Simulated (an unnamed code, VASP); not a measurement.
P: VASP beside the unnamed code

Contents of INCAR:

```
SYSTEM = P
ALGO = Normal
EDIFF = 1E-7
EDIFFG = -0.04
ENCUT = 600
GGA = PE
IBRION = 2
ISIF = 3
ISMEAR = 0
LASPH = .TRUE.
LCHARG = .FALSE.
LREAL = .FALSE.
LWAVE = .FALSE.
NELM = 60
NSW = 90
PREC = Accurate
SIGMA = 0.1
```

Contents of KPOINTS:

```
k-points
0
G
  3 3 3
  0 0 0
```

File POSCAR:

```
P
1.0
    3.5602980300      2.0555390300      2.8272047100
   -3.5602980300      2.0555390300      2.8272047100
    0.0000000000     -4.1110780500      2.8272047100
P
9
Direct
    0.7512614100      0.8200319800      0.3882386700
    0.3882386700      0.7512614100      0.8200319800
    0.8200319800      0.3882386700      0.7512614100
    0.6117613300      0.1799680200      0.2487385900
    0.1799680200      0.2487385900      0.6117613300
    0.2487385900      0.6117613300      0.1799680200
    0.1460539600      0.8539460400      0.5000000000
    0.5000000000      0.1460539600      0.8539460400
    0.8539460400      0.5000000000      0.1460539600
```

Input for the unnamed code:

```yaml
crystal:
  lattice:
    - [3.56029803, 2.05553903, 2.82720471]
    - [-3.56029803, 2.05553903, 2.82720471]
    - [0.0, -4.11107805, 2.82720471]
  atoms:
    - { symbol: P, position: [0.75126141, 0.82003198, 0.38823867] }
    - { symbol: P, position: [0.38823867, 0.75126141, 0.82003198] }
    - { symbol: P, position: [0.82003198, 0.38823867, 0.75126141] }
    - { symbol: P, position: [0.61176133, 0.17996802, 0.24873859] }
    - { symbol: P, position: [0.17996802, 0.24873859, 0.61176133] }
    - { symbol: P, position: [0.24873859, 0.61176133, 0.17996802] }
    - { symbol: P, position: [0.14605396, 0.85394604, 0.5] }
    - { symbol: P, position: [0.5, 0.14605396, 0.85394604] }
    - { symbol: P, position: [0.85394604, 0.5, 0.14605396] }
basis:
  ecutwfc: 420
kpoints:
  mp_grid: { grid: [3, 3, 3] }
hamiltonian:
  xc: pbe
scf:
  occupations: { method: gaussian, width: 0.1 }
  lower_state_search: "off"
output:
  forces: true
  stress: true
  eigenvalues: true
relax:
  adjacent_minimum: "off"
  f_tol: 0.04
  max_steps: 70
  cell: { stress_tol: 0.4 }
```

Alike in both runs: task relaxation of cell and atoms; functional PBE; k mesh 3 × 3 × 3; occupations gaussian, width 0.1 eV; no spin polarisation.

|  | VASP | unnamed code |
| --- | --- | --- |
| version | VASP 6.6.1 | unnamed code |
| potentials or method | VASP PAW PBE potentials, release 64 (P) | scalar-relativistic, plane waves, PAW |
| plane-wave cutoff (eV) | 600 | 420 |
| valence electrons in the cell | 45 | 45 |

VASP gave:

| Quantity | Value |
| --- | --- |
| gap on the k mesh at the Fermi level, each at its own relaxed structure (eV) | none |
| relaxed volume (Å³/atom) | 18.21 |
| relaxed length of the cell vector where the two differ most in proportion (Å) | 5.477 |

Which values does the unnamed code return?

gap on the k mesh at the Fermi level, each at its own relaxed structure (eV): none; relaxed volume (Å³/atom): 18.33; relaxed length of the cell vector where the two differ most in proportion (Å): 5.491.

A gap of «none» marks a metal or a gap that the smearing closes.

The k mesh is coarse, so the values compare programs but aren't converged. Noted on VASP's run: the volume moved by over 15 %.

Cost of the runs:

- unnamed code: 29 s of wall time on 1 thread of an Arm Neoverse V2, started by `dft run input.yaml --threads 1 --pin off --max-ram 2560MiB --backend cpu --events-out ev --progress --plain --runs-dir out`.

Each run was timed once on a shared host, so it is rough. The unnamed code's time covers its whole relaxation, of 10 steps. The unnamed code was a development build.
